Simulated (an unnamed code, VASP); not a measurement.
**Two plane-wave programs on SrTe7**

The input INCAR:

```
ALGO     = Normal         # electronic algorithm
EDIFF    = 1E-6           # SCF threshold, eV
EDIFFG   = -0.04          # ionic threshold
ENCUT    = 600            # plane-wave cutoff, eV
GGA      = PE             # functional
IBRION   = 2              # ionic algorithm
ISIF     = 3              # what is computed and relaxed
ISMEAR   = 0              # smearing method
LASPH    = True           # aspherical terms in the spheres
LCHARG   = False          # write CHGCAR
LREAL    = False          # projectors in reciprocal space
LWAVE    = False          # write WAVECAR
NELM     = 100            # most SCF steps
NSW      = 90             # ionic steps
PREC     = Accurate       # precision mode
SIGMA    = 0.1            # smearing width, eV
```

File KPOINTS:

```
k-points
0
Gamma
  3 3 3
```

The input POSCAR:

```
SrTe7
1.0
    3.3086032500      1.9102229800      5.9804508500
   -3.3086032500      1.9102229800      5.9804508500
    0.0000000000     -3.8204459600      5.9804508500
Sr Te
1 7
Direct
    0.0000000000      0.0000000000      0.0000000000
    0.9825447100      0.3971602500      0.3971602500
    0.3971602500      0.9825447100      0.3971602500
    0.3971602500      0.3971602500      0.9825447100
    0.0174552900      0.6028397500      0.6028397500
    0.6028397500      0.0174552900      0.6028397500
    0.6028397500      0.6028397500      0.0174552900
    0.5000000000      0.5000000000      0.5000000000
```

Input for the unnamed code:

```yaml
crystal:
  lattice:
    - [3.30860325, 1.91022298, 5.98045085]
    - [-3.30860325, 1.91022298, 5.98045085]
    - [0.0, -3.82044596, 5.98045085]
  atoms:
    - { symbol: Sr, position: [0.0, 0.0, 0.0] }
    - { symbol: Te, position: [0.98254471, 0.39716025, 0.39716025] }
    - { symbol: Te, position: [0.39716025, 0.98254471, 0.39716025] }
    - { symbol: Te, position: [0.39716025, 0.39716025, 0.98254471] }
    - { symbol: Te, position: [0.01745529, 0.60283975, 0.60283975] }
    - { symbol: Te, position: [0.60283975, 0.01745529, 0.60283975] }
    - { symbol: Te, position: [0.60283975, 0.60283975, 0.01745529] }
    - { symbol: Te, position: [0.5, 0.5, 0.5] }
basis:
  ecutwfc: 420
kpoints:
  mp_grid: { grid: [3, 3, 3] }
hamiltonian:
  xc: pbe
scf:
  occupations: { method: gaussian, width: 0.1 }
  lower_state_search: "off"
output:
  forces: true
  stress: true
  eigenvalues: true
relax:
  adjacent_minimum: "off"
  f_tol: 0.04
  max_steps: 70
  cell: { stress_tol: 0.4 }
```

Alike in both runs: task relaxation of cell and atoms; functional PBE; k mesh 3 × 3 × 3; occupations gaussian, width 0.1 eV; no spin polarisation.

|  | VASP | unnamed code |
| --- | --- | --- |
| version | VASP 6.6.1 | unnamed code |
| potentials or method | VASP PAW PBE potentials, release 64 (Sr_sv, Te), cutoff 600 eV | scalar-relativistic, plane waves, PAW |
| valence electrons in the cell | 52 | 122 |

```csv
,VASP,unnamed code,unnamed code less VASP
"gap on the k mesh at the Fermi level, each at its own relaxed structure (eV)",none,none,-
relaxed volume (Å³/atom),40.39,40.42,+0.034
relaxed length of the cell vector where the two differ most in proportion (Å),9.202,9.218,+0.0161
```

A gap of «none» marks a metal or a gap that the smearing closes. VASP's potentials hold 52 valence electrons a cell and the unnamed code's 122, so a difference there can come from the potentials and not from the codes.

The k mesh is coarse, so the values compare programs but aren't converged. Neither program's run includes spin-orbit coupling. Noted on VASP's run: the volume moved by over 15 %.

Time and hardware:

- unnamed code: 145 s of wall time on 1 thread of an Arm Neoverse V1, started by `dft run input.yaml --threads 1 --pin off --max-ram 2560MiB --backend cpu --events-out ev --progress --plain --runs-dir out`.

Each time is that of a single run on a shared host, so it is rough. The unnamed code's time covers its whole relaxation, of 15 steps. The unnamed code was a development build. These times show the scale of the cost.
